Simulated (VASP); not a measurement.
Wanted: the native input for a VASP 6.6.1 run.

```
Task                   : single point
Functional             : BLYP
Potentials or basis    : VASP PAW PBE potentials, release 64 (Ca_sv, O)
Cutoff                 : 600 eV
k mesh                 : 6 × 6 × 6
Occupations            : gaussian, width 0.01 eV
Spin                   : no spin polarisation
Dipole correction      : no
Further INCAR settings : ALGO = Normal; EDIFF = 1e-06; NBANDS = 15
```

The structure of CaO lies in POSCAR:

```
CaO
1.0
    0.0000000000      2.4065000000      2.4065000000
    2.4065000000      0.0000000000      2.4065000000
    2.4065000000      2.4065000000      0.0000000000
Ca O
1 1
Direct
    0.0000000000      0.0000000000      0.0000000000
    0.5000000000      0.5000000000      0.5000000000
```

These files were run (other wordings do the same):

INCAR

```
SYSTEM = CaO
AGGAC = 1.0 ; AGGAX = 1.0
ALDAC = 0.0 ; ALDAX = 1.0
ALGO = Normal ; EDIFF = 1E-6
ENCUT = 600 ; GGA = B5
GGA_COMPAT = .FALSE. ; ISIF = 2
ISMEAR = 0 ; LASPH = .TRUE.
LCHARG = .FALSE. ; LREAL = .FALSE.
LWAVE = .FALSE. ; NBANDS = 15
NELM = 120 ; PREC = Accurate
SIGMA = 0.01
```

KPOINTS

```
k-points
0
G
  6 6 6
  0 0 0
```

Potentials or basis: VASP PAW PBE potentials, release 64 (Ca_sv, O).

Launch:

```bash
$ cat potpaw_PBE.64/Ca_sv/POTCAR potpaw_PBE.64/O/POTCAR > POTCAR
$ mpirun -np 1 vasp_std > vasp.out
```

Results of the run:

```json
{
 "Pressure": "4.4 GPa",
 "Band gap on the k mesh": "3.73 eV (least direct gap 4.10 eV)"
}
```

Caveat: the cell stands under pressure; the PAW data sets were made with another functional, which shifts forces and pressure a little.

It took 14 s on 1 thread of AMD EPYC 7R13 Processor (Zen 3), with other jobs on the host, peak memory 0.13 GiB.
